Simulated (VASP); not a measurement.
Here is a VASP 6.6.1 calculation.

The input INCAR:

```
SYSTEM = Os
PREC = Accurate ; ENCUT = 600
EDIFF = 1E-6 ; ISMEAR = 0
SIGMA = 0.1 ; LREAL = .FALSE.
LASPH = .TRUE. ; NELM = 120
ALGO = Normal ; ISIF = 2
LWAVE = .FALSE. ; LCHARG = .FALSE.
GGA = PS ; NBANDS = 10
GGA_COMPAT = .FALSE.
```

KPOINTS

```
regular mesh
0
G
  18 18 18
  0 0 0
```

POSCAR

```
Os
1.0
    0.0000000000      1.9102056067      1.9102056067
    1.9102056067      0.0000000000      1.9102056067
    1.9102056067      1.9102056067      0.0000000000
Os
1
Direct
    0.0000000000      0.0000000000      0.0000000000
```

Potentials or basis: VASP PAW PBE potentials, release 64 (Os).

Launch:

```console
$ cat potpaw_PBE.64/Os/POTCAR > POTCAR
$ mpirun -np 1 vasp_std > vasp.out
```

Q: What does it give for the pressure?

A: 0.6 GPa.

Q: Estimate the band gap on the k mesh.

A: Zero (bands 4 and 5 overlap by 3.88 eV).

Caveat: the PAW data sets were made with another functional, which shifts forces and pressure a little; spin-orbit coupling is left out, which moves the levels of the heavy elements.

Time and hardware: the PBEsol single point behind this needed 16 s on one MPI rank of Intel Xeon 8481C. The host was shared, so the time is rough.
